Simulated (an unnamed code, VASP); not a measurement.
# La5O in VASP and in the unnamed code

INCAR

```
PREC = Accurate
ENCUT = 520
EDIFF = 1E-7
ISMEAR = 0
SIGMA = 0.1
LREAL = F
LASPH = T
NELM = 60
ALGO = Normal
ISIF = 2
LWAVE = F
LCHARG = F
GGA = PE
NBANDS = 40
```

The input KPOINTS:

```
Automatic mesh
0
Gamma
  3 3 4
```

The input POSCAR:

```
La5O
1.0
    6.7723467500      0.0000000000      0.0000000000
   -3.3861733800      5.8650243300      0.0000000000
    0.0000000000      0.0000000000      5.5039608000
La O
5 1
Direct
    0.5031474200      0.0000000000      0.0000000000
    0.6666666700      0.3333333300      0.5000000000
    0.4968525800      0.4968525800      0.0000000000
    0.3333333300      0.6666666700      0.5000000000
    0.0000000000      0.5031474200      0.0000000000
    0.0000000000      0.0000000000      0.5000000000
```

Input for the unnamed code:

```yaml
crystal:
  lattice:
    - [6.77234675, 0.0, 0.0]
    - [-3.38617338, 5.86502433, 0.0]
    - [0.0, 0.0, 5.5039608]
  atoms:
    - { symbol: La, position: [0.50314742, 0.0, 0.0] }
    - { symbol: La, position: [0.66666667, 0.33333333, 0.5] }
    - { symbol: La, position: [0.49685258, 0.49685258, 0.0] }
    - { symbol: La, position: [0.33333333, 0.66666667, 0.5] }
    - { symbol: La, position: [0.0, 0.50314742, 0.0] }
    - { symbol: O, position: [0.0, 0.0, 0.5] }
basis:
  ecutwfc: 420
kpoints:
  mp_grid: { grid: [3, 3, 4] }
hamiltonian:
  xc: pbe
scf:
  occupations: { method: gaussian, width: 0.1 }
  lower_state_search: "off"
output:
  forces: true
  stress: true
  eigenvalues: true
```

Change from the starting cell: species swapped into the SrMg5 type (P-62m, No. 189).

Alike in both runs: task single point; functional PBE; k mesh 3 × 3 × 4; occupations gaussian, width 0.1 eV; no spin polarisation.

|  | VASP | unnamed code |
| --- | --- | --- |
| version | VASP 6.6.1 | unnamed code |
| potentials or method | VASP PAW PBE potentials, release 64 (La, O) | scalar-relativistic, plane waves, PAW |
| plane-wave cutoff (eV) | 520 | 420 |
| valence electrons in the cell | 61 | 61 |

|  | VASP | unnamed code | unnamed code less VASP |
| --- | --- | --- | --- |
| gap on the k mesh at the Fermi level (eV) | none | none | - |
| pressure (GPa) | -0.5 | -0.5 | -0.01 |
| traceless stress, the component that is largest in VASP (GPa) | 2.09 | 2.09 | +0.006 |
| rms of the force components (eV/Å) | 0.034 | 0.033 | -0.0005 |

Atom by atom the forces differ by 0.000 eV/Å (rms over components). A gap of «none» marks a metal or a gap that the smearing closes. The functional is the same, so the differences come from potentials, cutoffs and numerics.

Spin-orbit coupling is off throughout.

Time and hardware:

|  | VASP | unnamed code |
| --- | --- | --- |
| wall time | not given | 15 s |
| run on | 1 core | 1 thread |
| processor | Intel Xeon 8259CL | Intel Xeon at 2.5 GHz (Skylake/Cascade Lake) |
| launch command | `mpirun -np 1 vasp_std > vasp.out` | `dft run input.yaml --threads 1 --pin off --max-ram 2560MiB --backend cpu --events-out ev --progress --plain --runs-dir out` |

Each run was timed once on a host shared with other jobs, which can slow it. A run may also have computed things that aren't shown. The unnamed code was a development build. These times show the scale of the cost.
